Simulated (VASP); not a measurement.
# TaSe2 in VASP: a series of runs, part 2 of 2

VASP 6.6.1. Earlier steps stand in the parts before.

## Step 4: Single point, LDA

This run uses another cell than the first one.

File INCAR:

```
PREC = Accurate ; ENCUT = 400
EDIFF = 1E-6 ; ISMEAR = 0
SIGMA = 0.05 ; LREAL = False
LASPH = True ; NELM = 120
ALGO = Normal ; ISIF = 2
LWAVE = False ; LCHARG = True
LDIPOL = True ; IDIPOL = 3
DIPOL = 0.5 0.5 0.438 ; LELF = True
LVHAR = True ; LVACPOTAV = True
NBANDS = 18 ; GGA_COMPAT = False
NELMDL = -8
```

File KPOINTS:

```
Automatic mesh
0
Gamma
  12 12 1
```

File POSCAR:

```
TaSe2
1.0
    3.3953606433      0.0000000000      0.0000000000
   -1.6976803217      2.9404685721      0.0000000000
    0.0000000000      0.0000000000     30.5035204291
Se Ta
2 1
Direct
    0.6666666667      0.3333333333      0.3833933993
    0.6666666667      0.3333333333      0.4920286730
    0.3333333333      0.6666666667      0.4377110362
```

Potentials or basis: VASP PAW LDA potentials, release 64 (Se, Ta_pv).

Run with:

```bash
> cat potpaw_LDA.64/Se/POTCAR potpaw_LDA.64/Ta_pv/POTCAR > POTCAR
> mpirun -np 1 vasp_std > vasp.out
```

OUTCAR:

```text
PREC = Accurate
   ENCUT = 400
   EDIFF = 1E-6
   ISMEAR = 0
   LREAL = False
   LASPH = True
   NELM = 120
   ISIF = 2
   NELMDL = -8

 ion  position               nearest neighbor table
   1  0.667  0.333  0.383-   3 2.57   3 2.57   3 2.57
   2  0.667  0.333  0.492-   3 2.57   3 2.57   3 2.57
   3  0.333  0.667  0.438-   2 2.57   2 2.57   2 2.57   1 2.57   1 2.57   1 2.57

  LATTYP: Found a hexagonal cell.
 ALAT       =     3.3953606433
 C/A-ratio  =     8.9838823129

  Lattice vectors:

 A1 = (   3.3953606433,   0.0000000000,   0.0000000000)
 A2 = (  -1.6976803217,   2.9404685721,   0.0000000000)
 A3 = (   0.0000000000,   0.0000000000,  30.5035204291)
[... 589 lines left out ...]
  -------------------------------------------------------------------------------------
  Total        0.1923618      0.1923618      0.2511255     -0.0000000      0.0000000      0.0000000
  in kB        1.0119920      1.0119920      1.3211402     -0.0000000      0.0000000      0.0000000
  external PRESSURE =       1.1150414 kB  Pullay stress =       0.0000000 kB

 VOLUME and BASIS-vectors are now :
 -----------------------------------------------------------------------------
  energy-cutoff  :      400.00
  volume of cell :      304.55
      direct lattice vectors                 reciprocal lattice vectors
     3.395360643  0.000000000  0.000000000     0.294519524  0.170040926  0.000000000
    -1.697680322  2.940468572  0.000000000     0.000000000  0.340081853  0.000000000
     0.000000000  0.000000000 30.503520429     0.000000000  0.000000000  0.032783101

 POSITION                                       TOTAL-FORCE (eV/Angst)
 -----------------------------------------------------------------------------------
      1.69768      0.98016     11.69485        -0.000000     -0.000000     -0.082256
      1.69768      0.98016     15.00861         0.000000     -0.000000      0.082256
     -0.00000      1.96031     13.35173         0.000000      0.000000      0.000000
 -----------------------------------------------------------------------------------
    total drift:                               -0.000000      0.000000     -0.000069

  FREE ENERGIE OF THE ION-ELECTRON SYSTEM (eV)
  ---------------------------------------------------
  free  energy   TOTEN  =       -23.4869283140 eV

  energy  without entropy=      -23.4843285009  energy(sigma->0) =      -23.48562841

 vacuum level on the upper side and lower side of the slab         2.083         2.083
```

OSZICAR:

```text
N       E                     dE             d eps       ncg     rms          rms(c)
DAV:   1     0.121217431870E+03    0.12122E+03   -0.88660E+03   844   0.736E+02
DAV:   2    -0.113369227080E+02   -0.13255E+03   -0.12937E+03   962   0.169E+02
DAV:   3    -0.244339420309E+02   -0.13097E+02   -0.12910E+02   954   0.543E+01
[... 17 lines left out ...]
DAV:  21    -0.234869136549E+02   -0.17419E-04   -0.13162E-06   702   0.332E-03    0.655E-04
DAV:  22    -0.234869192050E+02   -0.55501E-05   -0.11085E-07   698   0.125E-03    0.665E-04
DAV:  23    -0.234869250897E+02   -0.58847E-05   -0.20155E-07   614   0.108E-03    0.387E-04
DAV:  24    -0.234869275353E+02   -0.24456E-05   -0.55697E-08   688   0.795E-04    0.227E-04
DAV:  25    -0.234869283140E+02   -0.77868E-06   -0.83670E-09   556   0.275E-04
   1 F= -.23486928E+02 E0= -.23485628E+02  d E =-.259981E-02
```

Wall time 2.3 min (1 thread of Intel Xeon 8481C, shared host); peak memory 0.29 GiB.

What came out:

```
Free energy            : -23.4869 eV
Largest force          : 0.082 eV/Å
Band gap on the k mesh : zero (an odd number of electrons rules out a gap without spin polarisation)
```

Forces on the atoms (eV/Å):
```
Se   0.000  0.000 -0.082
Se   0.000  0.000  0.082
Ta   0.000  0.000  0.000
```

Levels at points of the mesh, in eV from the Fermi level:
| k point | band 8 | band 9 | band 10 | band 11 | band 12 | band 13 | band 14 | band 15 |
| --- | --- | --- | --- | --- | --- | --- | --- | --- |
| (0.00, 0.00, 0.00) | -1.90 | -1.58 | -0.76 | -0.76 | 0.67 | 3.44 | 3.44 | 3.58 |
| (0.50, 0.00, 0.00) | -3.61 | -2.49 | -1.49 | -0.74 | -0.32 | 3.36 | 3.69 | 4.26 |

Caveat: spin-orbit coupling is left out, which moves the levels of the heavy elements; an odd number of electrons without spin polarisation forces a metal; a magnetic or distorted state may lie lower.

## Step 5: Single point, PBE

This run uses another cell than the first one.

File INCAR:

```
SYSTEM = TaSe2
PREC = Accurate
ENCUT = 400
EDIFF = 1E-6
ISMEAR = 0
SIGMA = 0.05
LREAL = .FALSE.
LASPH = .TRUE.
NELM = 120
ALGO = Normal
ISIF = 2
LWAVE = .FALSE.
LCHARG = .FALSE.
LDIPOL = .TRUE.
IDIPOL = 3
DIPOL = 0.5 0.5 0.438
GGA = PE
NBANDS = 18
GGA_COMPAT = .FALSE.
NELMDL = -8
```

File KPOINTS:

```
Automatic mesh
0
G
  12 12 1
  0 0 0
```

File POSCAR:

```
TaSe2
1.0
    3.4718081206      0.0000000000      0.0000000000
   -1.7359040603      3.0066740295      0.0000000000
    0.0000000000      0.0000000000     30.4605511623
Se Ta
2 1
Direct
    0.6666666667      0.3333333333      0.3825957957
    0.6666666667      0.3333333333      0.4926201482
    0.3333333333      0.6666666667      0.4376079532
```

Potentials or basis: VASP PAW PBE potentials, release 64 (Se, Ta_pv).

Run with:

```bash
> cat potpaw_PBE.64/Se/POTCAR potpaw_PBE.64/Ta_pv/POTCAR > POTCAR
> mpirun -np 1 vasp_std > vasp.out
```

Wall time 2.2 min (1 thread of Intel Xeon 8481C, shared host); peak memory 0.34 GiB.

The run converged. Its results:

```yaml
Free_energy: -21.2577 eV
Largest_force: 0.032 eV/Å
Band_gap_on_the_k_mesh: zero (an odd number of electrons rules out a gap without spin polarisation)
```

Forces in eV/Å, atoms in the order of the input:
```
Se   0.000  0.000 -0.032
Se   0.000  0.000  0.032
Ta   0.000  0.000  0.000
```

Levels at points of the mesh, in eV from the Fermi level:
```
           k point  band 7  band 8  band 9  band 10  band 11  band 12  band 13  band 14  band 15  band 16
(0.00, 0.00, 0.00)   -1.91   -1.91   -1.52    -0.86    -0.86     0.73     3.19     3.19     3.30     3.30
(0.50, 0.00, 0.00)   -4.24   -3.55   -2.46    -1.49    -0.91    -0.32     3.10     3.42     4.08     4.64
```

Caveat: spin-orbit coupling is left out, which moves the levels of the heavy elements; an odd number of electrons without spin polarisation forces a metal; a magnetic or distorted state may lie lower.

## Step 6: Single point, PBE

This run uses another cell than the first one.

File INCAR:

```
PREC = Accurate ; ENCUT = 400
EDIFF = 1E-6 ; ISMEAR = 0
SIGMA = 0.05 ; LREAL = False
LASPH = True ; NELM = 120
ALGO = Normal ; ISIF = 2
LWAVE = False ; LCHARG = False
LDIPOL = True ; IDIPOL = 3
DIPOL = 0.5 0.5 0.500 ; GGA = PE
NBANDS = 18 ; GGA_COMPAT = False
NELMDL = -8
```

File KPOINTS:

```
Automatic mesh
0
Gamma
  6 6 1
```

File POSCAR:

```
TaSe2
1.0
    3.4712381460      0.0000000000      0.0000000000
   -1.7356190730      3.0061804170      0.0000000000
    0.0000000000      0.0000000000     26.7035204260
Se Ta
2 1
Direct
    0.6666666667      0.3333333333      0.4372412296
    0.6666666667      0.3333333333      0.5627587704
    0.3333333333      0.6666666667      0.4999963287
```

Potentials or basis: VASP PAW PBE potentials, release 64 (Se, Ta_pv).

Run with:

```bash
> cat potpaw_PBE.64/Se/POTCAR potpaw_PBE.64/Ta_pv/POTCAR > POTCAR
> mpirun -np 1 vasp_std > vasp.out
```

OUTCAR:

```text
PREC = Accurate
   ENCUT = 400
   EDIFF = 1E-6
   ISMEAR = 0
   LREAL = False
   LASPH = True
   NELM = 120
   ISIF = 2
   GGA = PE
   NELMDL = -8

 ion  position               nearest neighbor table
   1  0.667  0.333  0.437-   3 2.61   3 2.61   3 2.61
   2  0.667  0.333  0.563-   3 2.61   3 2.61   3 2.61
   3  0.333  0.667  0.500-   1 2.61   1 2.61   1 2.61   2 2.61   2 2.61   2 2.61

  LATTYP: Found a hexagonal cell.
 ALAT       =     3.4712381460
 C/A-ratio  =     7.6927941279

  Lattice vectors:

 A1 = (   3.4712381460,   0.0000000000,   0.0000000000)
 A2 = (  -1.7356190730,   3.0061804170,   0.0000000000)
 A3 = (   0.0000000000,   0.0000000000,  26.7035204260)

Analysis of symmetry for initial positions (statically):
=====================================================================
 Subroutine PRICEL returns:
 Original cell was already a primitive cell.

 Routine SETGRP: Setting up the symmetry group for a
 hexagonal supercell.

 Subroutine GETGRP returns: Found 12 space group operations
 (whereof  6 operations were pure point group operations)
 out of a pool of 24 trial point group operations.

The static configuration has the point symmetry C_3v.
 The point group associated with its full space group is D_3h.

Analysis of symmetry for dynamics (positions and initial velocities):
=====================================================================
 Subroutine PRICEL returns:
 Original cell was already a primitive cell.

 Routine SETGRP: Setting up the symmetry group for a
 hexagonal supercell.

 Subroutine GETGRP returns: Found 12 space group operations
 (whereof  6 operations were pure point group operations)
 out of a pool of 24 trial point group operations.

The dynamic configuration has the point symmetry C_3v.
 The point group associated with its full space group is D_3h.

 Subroutine INISYM returns: Found 12 space group operations
 (whereof  6 operations are pure point group operations),
[... 104 lines left out ...]
   LORBIT       =      0    0 simple, 1 ext, 2 COOP (PROOUT), +10 PAW based schemes
   GGA     = PE    functional components
   LHFCALC =     F    Hartree Fock is set to
   AEXX    =    0.0000 exact exchange contribution
   IVDW    =     0    specifies the selected vdW correction
   LEPSILON=     F    determine dielectric tensor
   LRPA    =     F    only Hartree local field effects (RPA)
 non-spin polarized calculation
 Gauss-broadening in eV      SIGMA  =   0.05
  energy-cutoff  :      400.00
  volume of cell :      278.66
 maximum number of plane-waves:      5086
 NGX is ok and might be reduce to    24
   NGX = 11   NGY = 11   NGZ = 87

 dipolmoment           0.000000      0.000000      0.000000 electrons x Angstroem

 number of electron      22.9999989 magnetization

 dipolmoment           0.000000      0.000000     -0.001396 electrons x Angstroem

 Free energy of the ion-electron system (eV)
  ---------------------------------------------------
  ext. energy  EPLUGINS =         0.00000000
  ---------------------------------------------------
  free energy    TOTEN  =       -21.25258691 eV

  energy without entropy =      -21.24506881  energy(sigma->0) =      -21.24882786

 E-fermi :  -3.0811     XC(G=0):  -2.8556

 val. band max:       -3.1961807127   @ k =   0.1667   0.1667   0.0000
 cond. band min:      -3.0572840113   @ k =   0.3333   0.1667   0.0000
 fundamental gap:      0.1388967014
 Fermi energy:        -3.0810992943

 k-point     1 :       0.0000    0.0000    0.0000
  band No.  band energies     occupation
      1     -37.7898      2.00000
      2     -37.7397      2.00000
      3     -37.7397      2.00000
      4     -17.1267      2.00000
      5     -15.9400      2.00000
      6      -8.5418      2.00000
[... 124 lines left out ...]
      5     -15.1845      2.00000
      6      -7.6829      2.00000
[... 10 lines left out ...]
     17       3.0125      0.00000
     18       3.3975      0.00000

------------------------ aborting loop because EDIFF is reached ----------------------------------------

 vacuum level on the upper side and lower side of the slab       (xc-potential included)        -0.019         0.005

  FORCE on cell =-STRESS in cart. coord.  units (eV):
  Direction    XX          YY          ZZ          XY          YZ          ZX
  --------------------------------------------------------------------------------------
  -------------------------------------------------------------------------------------
  Total        0.0200038      0.0200038      0.1355822      0.0000000     -0.0000000     -0.0000000
  in kB        0.1150154      0.1150154      0.7795523      0.0000000     -0.0000000     -0.0000000
  external PRESSURE =       0.3365277 kB  Pullay stress =       0.0000000 kB

 VOLUME and BASIS-vectors are now :
 -----------------------------------------------------------------------------
  energy-cutoff  :      400.00
  volume of cell :      278.66
      direct lattice vectors                 reciprocal lattice vectors
     3.471238146  0.000000000  0.000000000     0.288081646  0.166324016  0.000000000
    -1.735619073  3.006180417  0.000000000     0.000000000  0.332648032  0.000000000
     0.000000000  0.000000000 26.703520426     0.000000000  0.000000000  0.037448246

 POSITION                                       TOTAL-FORCE (eV/Angst)
 -----------------------------------------------------------------------------------
      1.73562      1.00206     11.67588         0.000000     -0.000000     -0.047374
      1.73562      1.00206     15.02764         0.000000      0.000000      0.047374
     -0.00000      2.00412     13.35166        -0.000000      0.000000     -0.000000
 -----------------------------------------------------------------------------------
    total drift:                                0.000000     -0.000000     -0.145767

  FREE ENERGIE OF THE ION-ELECTRON SYSTEM (eV)
  ---------------------------------------------------
  free  energy   TOTEN  =       -21.2525869077 eV

  energy  without entropy=      -21.2450688109  energy(sigma->0) =      -21.24882786

 vacuum level on the upper side and lower side of the slab         2.218         2.242
```

OSZICAR:

```text
N       E                     dE             d eps       ncg     rms          rms(c)
DAV:   1     0.116789012859E+03    0.11679E+03   -0.89479E+03   316   0.748E+02
DAV:   2    -0.108419376111E+02   -0.12763E+03   -0.12592E+03   358   0.174E+02
DAV:   3    -0.222800110640E+02   -0.11438E+02   -0.11335E+02   334   0.521E+01
[... 17 lines left out ...]
DAV:  21    -0.212525687909E+02   -0.39625E-04   -0.16908E-06   252   0.349E-03    0.121E-03
DAV:  22    -0.212525779456E+02   -0.91547E-05   -0.28818E-07   266   0.203E-03    0.673E-04
DAV:  23    -0.212525848990E+02   -0.69534E-05   -0.24478E-07   244   0.140E-03    0.402E-04
DAV:  24    -0.212525862966E+02   -0.13977E-05   -0.30828E-08   234   0.613E-04    0.227E-04
DAV:  25    -0.212525869077E+02   -0.61101E-06   -0.12345E-08   194   0.316E-04
   1 F= -.21252587E+02 E0= -.21248828E+02  d E =-.751810E-02
```

stdout:

```text
POSCAR found type information on POSCAR SeTa
 POSCAR found :  2 types and       3 ions
 scaLAPACK will be used
 LDA part: xc-table for (Slater+PW92), standard interpolation
 POSCAR, INCAR and KPOINTS ok, starting setup
 FFT: planning ... GRIDC
 FFT: planning ... GRID_SOFT
 FFT: planning ... GRID
 WAVECAR not read
 entering main loop
```

Wall time 33 s (1 thread of Intel Xeon 8481C, shared host); peak memory 0.3 GiB.

What came out:

```yaml
Free_energy: -21.2526 eV
Largest_force: 0.047 eV/Å
Band_gap_on_the_k_mesh: zero (an odd number of electrons rules out a gap without spin polarisation)
```

Forces on the atoms (eV/Å):
```
Se   0.000  0.000 -0.047
Se   0.000  0.000  0.047
Ta   0.000  0.000  0.000
```

Levels at points of the mesh, in eV from the Fermi level:
| k point | band 9 | band 10 | band 11 | band 12 | band 13 | band 14 |
| --- | --- | --- | --- | --- | --- | --- |
| (0.00, 0.00, 0.00) | -1.62 | -0.95 | -0.95 | 0.64 | 3.11 | 3.11 |
| (0.50, 0.00, 0.00) | -2.55 | -1.58 | -1.00 | -0.41 | 3.02 | 3.35 |

Caveat: spin-orbit coupling is left out, which moves the levels of the heavy elements; an odd number of electrons without spin polarisation forces a metal; a magnetic or distorted state may lie lower.

## Step 7: Summary

| level | potentials or basis | cell | k mesh | gap on the mesh (eV) | largest force (eV/Å) |
| --- | --- | --- | --- | --- | --- |
| PBE | VASP PAW PBE potentials, release 64 (Se, Ta_pv) | a = 3.471, b = 3.471, c = 12.352 Å, angles 90.0, 90.0, 120.0°, 3 atoms, atomic positions A | 12 × 12 × 1 | none | 0.03 |
| PBE | VASP PAW PBE potentials, release 64 (Se, Ta_pv) | a = 3.472, b = 3.472, c = 30.461 Å, angles 90.0, 90.0, 120.0°, 3 atoms, atomic positions A | 12 × 12 × 1 | none | 0.03 |
| LDA | VASP PAW LDA potentials, release 64 (Se, Ta_pv) | a = 3.395, b = 3.395, c = 30.504 Å, angles 90.0, 90.0, 120.0°, 3 atoms, atomic positions B | 12 × 12 × 1 | none | 0.08 |
| PBE | VASP PAW PBE potentials, release 64 (Se, Ta_pv) | a = 3.471, b = 3.471, c = 26.704 Å, angles 90.0, 90.0, 120.0°, 3 atoms, atomic positions A | 6 × 6 × 1 | none | 0.05 |

Alike in all rows: task single point; no spin polarisation; cutoff (eV) 400; smearing gaussian 0.05 eV.

Caveats: spin-orbit coupling is left out, which moves the levels of the heavy elements; an odd number of electrons without spin polarisation forces a metal; a magnetic or distorted state may lie lower.

Total energies depend on the potentials used, so only differences within one code and one set of settings carry meaning.

The gap in the log of VASP goes by the Fermi energy; the results here count the filled bands.